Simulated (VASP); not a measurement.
# Cu (P6_3/mmc) in VASP: further runs

Cu is run at these levels: PBEsol; tasks: single point, relaxation of cell and atoms.

Program: VASP 6.6.1. These are calculated values, not measurements. Logs are shortened: lines on timing, memory, paths and dates and some standing lists are left out, and cuts for length are marked.

### Step 1. The cell of the first run

The structure is hexagonal, space group P6_3/mmc (No. 194). Conventional cell: a = 2.504 Å, b = 2.504 Å, c = 4.062 Å, α = 90.00°, β = 90.00°, γ = 120.00°. Cu (site symmetry -6m2) has 12 Cu at 2.49 to 2.50 Å within 3.3 Å.

This isn't the form of Cu at room conditions, which is fcc.

### Step 2. Single point, PBEsol

File INCAR:

```
SYSTEM = Cu
PREC = Accurate
ENCUT = 600
EDIFF = 1E-6
ISMEAR = -1
SIGMA = 0.05
LREAL = .FALSE.
LASPH = .TRUE.
NELM = 120
ALGO = Normal
ISIF = 2
LWAVE = .FALSE.
LCHARG = .FALSE.
GGA = PS
NBANDS = 18
GGA_COMPAT = .FALSE.
```

File KPOINTS:

```
regular mesh
0
G
  10 10 6
  0 0 0
```

File POSCAR:

```
Cu
1.0
    2.5035167569      0.0000000000      0.0000000000
   -1.2517583785      2.1681091103      0.0000000000
    0.0000000000      0.0000000000      4.0616272155
Cu
2
Direct
    0.3333333333      0.6666666667      0.2500000000
    0.6666666667      0.3333333333      0.7500000000
```

Potentials or basis: VASP PAW PBE potentials, release 64 (Cu).

Launch:

```sh
> cat potpaw_PBE.64/Cu/POTCAR > POTCAR
> mpirun -np 1 vasp_std > vasp.out
```

OUTCAR:

```text
SYSTEM = Cu
   PREC = Accurate
   ENCUT = 600
   EDIFF = 1E-6
   ISMEAR = -1
   LREAL = .FALSE.
   LASPH = .TRUE.
   NELM = 120
   ISIF = 2
   GGA = PS

 ion  position               nearest neighbor table
   1  0.333  0.667  0.250-   2 2.49   2 2.49   2 2.49   2 2.49   2 2.49   2 2.49
   2  0.667  0.333  0.750-   1 2.49   1 2.49   1 2.49   1 2.49   1 2.49   1 2.49

  LATTYP: Found a hexagonal cell.
 ALAT       =     2.5035167569
 C/A-ratio  =     1.6223686957

  Lattice vectors:

 A1 = (   2.5035167569,   0.0000000000,   0.0000000000)
 A2 = (  -1.2517583785,   2.1681091103,   0.0000000000)
 A3 = (   0.0000000000,   0.0000000000,   4.0616272155)

Analysis of symmetry for initial positions (statically):
=====================================================================
 Subroutine PRICEL returns:
 Original cell was already a primitive cell.

 Routine SETGRP: Setting up the symmetry group for a
 hexagonal supercell.

 Subroutine GETGRP returns: Found 24 space group operations
 (whereof 12 operations were pure point group operations)
 out of a pool of 24 trial point group operations.

The static configuration has the point symmetry D_3d.
 The point group associated with its full space group is D_6h.

Analysis of symmetry for dynamics (positions and initial velocities):
=====================================================================
 Subroutine PRICEL returns:
 Original cell was already a primitive cell.

 Routine SETGRP: Setting up the symmetry group for a
 hexagonal supercell.

 Subroutine GETGRP returns: Found 24 space group operations
 (whereof 12 operations were pure point group operations)
 out of a pool of 24 trial point group operations.

The dynamic configuration has the point symmetry D_3d.
 The point group associated with its full space group is D_6h.

 Subroutine INISYM returns: Found 24 space group operations
 (whereof 12 operations are pure point group operations),
 and found     1 'primitive' translations

----------------------------------------------------------------------------------------

                                     Primitive cell

  volume of cell :      22.0461

  direct lattice vectors                    reciprocal lattice vectors
     2.503516757  0.000000000  0.000000000     0.399438109  0.230615700  0.000000000
    -1.251758378  2.168109110  0.000000000     0.000000000  0.461231400  0.000000000
     0.000000000  0.000000000  4.061627215     0.000000000  0.000000000  0.246206741

  length of vectors
     2.503516757  2.503516757  4.061627215     0.461231400  0.461231400  0.246206741

  position of ions in fractional coordinates (direct lattice)
     0.333333333  0.666666667  0.250000000
     0.666666667  0.333333333  0.750000000

  ion indices of the primitive-cell ions
   primitive index   ion index
                 1           1
                 2           2

----------------------------------------------------------------------------------------

 KPOINTS: regular mesh

Automatic generation of k-mesh.
 Grid dimensions read from file:
 generate k-points for:   10   10    6

 Generating k-lattice:

  Cartesian coordinates                     Fractional coordinates (reciprocal lattice)
     0.039943811  0.023061570  0.000000000     0.100000000  0.000000000  0.000000000
     0.000000000  0.046123140  0.000000000     0.000000000  0.100000000  0.000000000
     0.000000000  0.000000000  0.041034457     0.000000000  0.000000000  0.166666667

  Length of vectors
     0.046123140  0.046123140  0.041034457

  Shift w.r.t. Gamma in fractional coordinates (k-lattice)
     0.000000000  0.000000000  0.000000000

 Subroutine IBZKPT returns following result:
 ===========================================

 Found     56 irreducible k-points:

 Following reciprocal coordinates:
            Coordinates               Weight
  0.000000  0.000000  0.000000      1.000000
  0.100000  0.000000  0.000000      6.000000
  0.200000  0.000000  0.000000      6.000000
  0.300000  0.000000  0.000000      6.000000
  0.400000  0.000000  0.000000      6.000000
  0.500000  0.000000  0.000000      3.000000
[... 16 lines left out ...]
  0.300000  0.100000  0.166667     24.000000
  0.400000  0.100000  0.166667     24.000000
 [... further k-points ...]
   k-points           NKPTS =     56   k-points in BZ     NKDIM =     56   number of bands    NBANDS=     18
   number of dos      NEDOS =    301   number of ions     NIONS =      2
   total plane-waves  NPLWV =  12800
   dimension x,y,z NGX =    20 NGY =   20 NGZ =   32
   dimension x,y,z NGXF=    40 NGYF=   40 NGZF=   64
   ions per type =               2
   NGX,Y,Z   is equivalent  to a cutoff of  13.28, 13.28, 13.10 a.u.
   NGXF,Y,Z  is equivalent  to a cutoff of  26.56, 26.56, 26.20 a.u.
 SYSTEM =  Cu
   PREC   = accura    normal or accurate (medium, high low for compatibility)
   ISTART =      0    job   : 0-new  1-cont  2-samecut
   ICHARG =      2    charge: 1-file 2-atom 10-const
   ISPIN  =      1    spin polarized calculation?
   LNONCOLLINEAR =      F non collinear calculations
   LSORBIT =      F    spin-orbit coupling
   LASPH  =      T    aspherical Exc in radial PAW
   ENCUT  =  600.0 eV  44.10 Ry    6.64 a.u.   5.00  5.00  8.11*2*pi/ulx,y,z
   NELM   =    120;   NELMIN=  2; NELMDL= -5     # of ELM steps
   EDIFF  = 0.1E-05   stopping-criterion for ELM
   LREAL  =      F    real-space projection
   EDIFFG = 0.1E-04   stopping-criterion for IOM
   NSW    =      0    number of steps for IOM
   IBRION =     -1    ionic relax: 0-MD 1-quasi-New 2-CG
   NFREE  =      0    steps in history (QN), initial steepest desc. (CG)
   ISIF   =      2    stress and relaxation
   ISYM   =      2    0-nonsym 1-usesym 2-fastsym
   POTIM  = 0.5000    time-step for ionic-motion
   TEBEG  =    0.0;   TEEND  =   0.0 temperature during run
   PSTRESS=    0.0 pullay stress
   NELECT =      22.0000    total number of electrons
   NUPDOWN=      -1.0000    fix difference up-down
   EMIN   =  10.00;   EMAX   =-10.00  energy-range for DOS
   EFERMI =   0.00;   METHOD = LEGACY
   ISMEAR =    -1;   SIGMA  =   0.05  broadening in eV -4-tet -1-fermi 0-gaus
   EFERMI_NEDOS =   21; number of points for ismear=-14 and -15
   IALGO  =     38    algorithm
   IMIX   =      4    mixing-type and parameters
     AMIX     =   0.40;   BMIX     =  1.00
     AMIX_MAG =   1.60;   BMIX_MAG =  1.00
  volume/ion in A,a.u.               =      11.02        74.39
  Fermi-wavevector in a.u.,A,eV,Ry     =   1.635957  3.091510 36.414015  2.676355
  Thomas-Fermi vector in A             =   2.727343
   LORBIT       =      0    0 simple, 1 ext, 2 COOP (PROOUT), +10 PAW based schemes
   GGA     = PS    functional components
   LHFCALC =     F    Hartree Fock is set to
   AEXX    =    0.0000 exact exchange contribution
   IVDW    =     0    specifies the selected vdW correction
   LEPSILON=     F    determine dielectric tensor
   LRPA    =     F    only Hartree local field effects (RPA)
 non-spin polarized calculation
  energy-cutoff  :      600.00
  volume of cell :       22.05
 maximum number of plane-waves:       764
 NGX is ok and might be reduce to    20

 number of electron      21.9999987 magnetization

 Free energy of the ion-electron system (eV)
  ---------------------------------------------------
  ext. energy  EPLUGINS =         0.00000000
  ---------------------------------------------------
  free energy    TOTEN  =        -8.57148972 eV

  energy without entropy =       -8.56371039  energy(sigma->0) =       -8.56760006

 E-fermi :   8.1847     XC(G=0): -13.3154

 val. band max:        8.1227359138   @ k =   0.5000   0.0000   0.1667
 cond. band min:       8.1972564846   @ k =   0.4000   0.1000   0.3333
 fundamental gap:      0.0745205708
 Fermi energy:         8.1846539186

 k-point     1 :       0.0000    0.0000    0.0000
  band No.  band energies     occupation
      1      -1.6451      2.00000
      2       2.7972      2.00000
      3       5.0553      2.00000
      4       5.1012      2.00000
      5       5.1012      2.00000
      6       5.3401      2.00000
[... 10 lines left out ...]
     17      32.5420      0.00000
     18      32.5422      0.00000

 k-point     2 :       0.1000    0.0000    0.0000
  band No.  band energies     occupation
      1      -1.3080      2.00000
      2       2.9893      2.00000
      3       4.8660      2.00000
      4       5.2294      2.00000
      5       5.2356      2.00000
      6       5.3029      2.00000
[... 10 lines left out ...]
     17      33.2694      0.00000
     18      33.7796      0.00000

 k-point     3 :       0.2000    0.0000    0.0000
  band No.  band energies     occupation
      1      -0.3338      2.00000
      2       3.4246      2.00000
      3       4.6134      2.00000
      4       4.6202      2.00000
      5       5.1101      2.00000
      6       5.3756      2.00000
[... 10 lines left out ...]
     17      29.2098      0.00000
     18      31.5253      0.00000

 k-point     4 :       0.3000    0.0000    0.0000
  band No.  band energies     occupation
      1       1.1172      2.00000
      2       3.6244      2.00000
      3       4.0293      2.00000
      4       4.5384      2.00000
      5       5.0980      2.00000
      6       5.1834      2.00000
[... 10 lines left out ...]
     17      25.7055      0.00000
     18      28.9666      0.00000

 k-point     5 :       0.4000    0.0000    0.0000
  band No.  band energies     occupation
      1       2.5247      2.00000
      2       3.4694      2.00000
      3       3.6882      2.00000
      4       4.7229      2.00000
      5       5.0416      2.00000
      6       5.1824      2.00000
[... 10 lines left out ...]
     17      22.2509      0.00000
     18      28.2652      0.00000

 k-point     6 :       0.5000    0.0000    0.0000
  band No.  band energies     occupation
      1       3.0730      2.00000
      2       3.3266      2.00000
      3       3.5778      2.00000
      4       4.9715      2.00000
      5       4.9898      2.00000
      6       5.1285      2.00000
[... 10 lines left out ...]
     17      21.7525      0.00000
     18      28.0972      0.00000

 k-point     7 :       0.1000    0.1000    0.0000
  band No.  band energies     occupation
      1      -0.6509      2.00000
      2       3.3152      2.00000
      3       4.6517      2.00000
      4       4.8422      2.00000
      5       5.1765      2.00000
      6       5.3418      2.00000
[... 10 lines left out ...]
     17      31.4490      0.00000
     18      31.7222      0.00000

 k-point     8 :       0.2000    0.1000    0.0000
  band No.  band energies     occupation
      1       0.5778      2.00000
      2       3.6976      2.00000
      3       4.2423      2.00000
      4       4.4122      2.00000
      5       5.0899      2.00000
      6       5.1305      2.00000
[... 10 lines left out ...]
     17      28.2872      0.00000
     18      29.8634      0.00000
[... 229 lines left out ...]
     17      24.5180      0.00000
     18      28.4004      0.00000

 k-point    20 :       0.5000    0.0000    0.1667
  band No.  band energies     occupation
      1       2.9412      2.00000
      2       3.3502      2.00000
      3       3.8769      2.00000
      4       4.3366      2.00000
      5       5.0826      2.00000
      6       5.3849      2.00000
[... 10 lines left out ...]
     17      22.1467      0.00000
     18      28.1997      0.00000

 k-point    21 :       0.1000    0.1000    0.1667
  band No.  band energies     occupation
      1      -0.3971      2.00000
      2       3.2279      2.00000
      3       4.5951      2.00000
      4       4.6791      2.00000
      5       5.1033      2.00000
      6       5.2458      2.00000
[... 10 lines left out ...]
     17      29.6957      0.00000
     18      31.6721      0.00000

 k-point    22 :       0.2000    0.1000    0.1667
  band No.  band energies     occupation
      1       0.8012      2.00000
      2       3.6999      2.00000
      3       4.0992      2.00000
      4       4.4588      2.00000
      5       4.9743      2.00000
      6       5.2119      2.00000
[... 10 lines left out ...]
     17      28.0605      0.00000
     18      30.2206      0.00000

 k-point    23 :       0.3000    0.1000    0.1667
  band No.  band energies     occupation
      1       2.2116      2.00000
      2       3.6697      2.00000
      3       3.8440      2.00000
      4       4.4270      2.00000
      5       4.9967      2.00000
      6       5.2590      2.00000
[... 10 lines left out ...]
     17      26.5520      0.00000
     18      26.8890      0.00000

 k-point    24 :       0.4000    0.1000    0.1667
  band No.  band energies     occupation
      1       3.0042      2.00000
      2       3.5014      2.00000
      3       3.8865      2.00000
      4       4.3275      2.00000
      5       4.9723      2.00000
      6       5.4309      2.00000
[... 10 lines left out ...]
     17      23.2120      0.00000
     18      26.1910      0.00000

 [... further k-points ...]

------------------------ aborting loop because EDIFF is reached ----------------------------------------

  FORCE on cell =-STRESS in cart. coord.  units (eV):
  Direction    XX          YY          ZZ          XY          YZ          ZX
  --------------------------------------------------------------------------------------
  -------------------------------------------------------------------------------------
  Total        0.8030583      0.8030583      0.7930450     -0.0000000     -0.0000000     -0.0000000
  in kB       58.3614346     58.3614346     57.6337279     -0.0000000     -0.0000000     -0.0000000
  external PRESSURE =      58.1188657 kB  Pullay stress =       0.0000000 kB

 VOLUME and BASIS-vectors are now :
 -----------------------------------------------------------------------------
  energy-cutoff  :      600.00
  volume of cell :       22.05
      direct lattice vectors                 reciprocal lattice vectors
     2.503516757  0.000000000  0.000000000     0.399438109  0.230615700  0.000000000
    -1.251758378  2.168109110  0.000000000     0.000000000  0.461231400  0.000000000
     0.000000000  0.000000000  4.061627215     0.000000000  0.000000000  0.246206741

 POSITION                                       TOTAL-FORCE (eV/Angst)
 -----------------------------------------------------------------------------------
     -0.00000      1.44541      1.01541        -0.000000     -0.000000      0.000000
      1.25176      0.72270      3.04622         0.000000      0.000000      0.000000
 -----------------------------------------------------------------------------------
    total drift:                                0.000000     -0.000000      0.000000

  FREE ENERGIE OF THE ION-ELECTRON SYSTEM (eV)
  ---------------------------------------------------
  free  energy   TOTEN  =        -8.5714897207 eV

  energy  without entropy=       -8.5637103931  energy(sigma->0) =       -8.56760006
```

Run time: 18 s. Hardware: 1 thread of Intel Xeon (Emerald Rapids), shared host; peak memory 0.15 GiB.

What came out:

- Free energy: -8.5715 eV
- Pressure: 5.8 GPa
- Band gap on the k mesh: zero (bands 11 and 12 overlap by 5.21 eV)

Caveat: the cell stands under pressure; the PAW data sets were made with another functional, which shifts forces and pressure a little.

### Step 3. Relaxation of cell and atoms, PBEsol, target pressure 10 GPa, at which the enthalpy is minimised

This run uses another cell than the first one, of 11.86 Å³/atom.

File INCAR:

```
SYSTEM = Cu
ALGO = Normal
EDIFF = 1E-7
EDIFFG = -0.02
ENCUT = 600
GGA = PS
GGA_COMPAT = .FALSE.
IBRION = 2
ISIF = 3
ISMEAR = -1
LASPH = .TRUE.
LCHARG = .FALSE.
LREAL = .FALSE.
LWAVE = .FALSE.
NELM = 120
NELMIN = 4
NSW = 80
PREC = Accurate
PSTRESS = 100.0
SIGMA = 0.05
```

File KPOINTS:

```
k-points
0
G
  10 10 6
  0 0 0
```

File POSCAR:

```
Cu
1.0
    2.5600000000      0.0000000000      0.0000000000
   -1.2800000000      2.2170250337      0.0000000000
    0.0000000000      0.0000000000      4.1804800000
Cu
2
Direct
    0.3333333333      0.6666666667      0.2500000000
    0.6666666667      0.3333333333      0.7500000000
```

Potentials or basis: VASP PAW PBE potentials, release 64 (Cu).

Launch:

```sh
> cat potpaw_PBE.64/Cu/POTCAR > POTCAR
> mpirun -np 1 vasp_std > vasp.out
```

It took 98 s on 1 thread of Intel Xeon 8481C, shared host; peak memory 0.15 GiB.

Results (log left out):

```yaml
Free_energy: -8.5485 eV
Relaxed_volume: 10.78 Å³/atom
Relaxed_cell: a = 2.486 Å, b = 2.486 Å, c = 4.031 Å, α = 90.00°, β = 90.00°, γ = 120.00°
Space_group_after_relaxing_to_0.1_Å: P6_3/mmc (No. 194)
Energy_change_on_relaxing_the_run_minimises_the_enthalpy: +9.0 meV/atom
Ionic_steps: 6
Pressure_after_relaxing: 10.2 GPa
Band_gap_on_the_k_mesh: zero (bands 11 and 12 overlap by 5.29 eV)
```

Stress tensor (GPa, compression positive):
```
10.15  0.00  0.00
 0.00 10.15  0.00
 0.00  0.00 10.24
```

The path:
```
step  energy change (eV)  largest force (eV/Å)  pressure (GPa)  volume (Å³)
   1              0.0000                0.0000           -5.90        23.73
   2              0.2214                0.0000           30.68        19.91
   3              0.0156                0.0000            9.79        21.61
   4              0.0182                0.0000           10.19        21.57
   5              0.0180                0.0000           10.18        21.57
   6              0.0180                0.0000           10.18        21.57
```

Final structure:
```
CELL_PARAMETERS angstrom
2.48570 0.00000 0.00000
-1.24285 2.15268 0.00000
0.00000 0.00000 4.03051
ATOMIC_POSITIONS crystal
Cu 0.33333 0.66667 0.25000
Cu 0.66667 0.33333 0.75000
```

Levels at points of the mesh, in eV from the Fermi level:
| k point | band 8 | band 9 | band 10 | band 11 | band 12 | band 13 | band 14 | band 15 |
| --- | --- | --- | --- | --- | --- | --- | --- | --- |
| (0.00, 0.00, 0.00) | -2.61 | -2.61 | -1.73 | -1.73 | -1.14 | 4.42 | 22.08 | 23.05 |
| (0.50, 0.00, 0.00) | -1.63 | -1.56 | -1.51 | 0.07 | 1.81 | 8.29 | 8.81 | 11.37 |
| (0.00, 0.00, 0.50) | -3.21 | -1.98 | -1.98 | -1.98 | -1.98 | 13.49 | 13.49 | 22.81 |
| (0.50, 0.00, 0.50) | -1.95 | -1.56 | -1.56 | 0.46 | 0.46 | 5.41 | 5.41 | 17.04 |

Caveat: the cell is relaxed towards a set pressure, so the run minimises the enthalpy, not the energy; the PAW data sets were made with another functional, which shifts forces and pressure a little.

The gap in the log of VASP goes by the Fermi energy; the results here count the filled bands.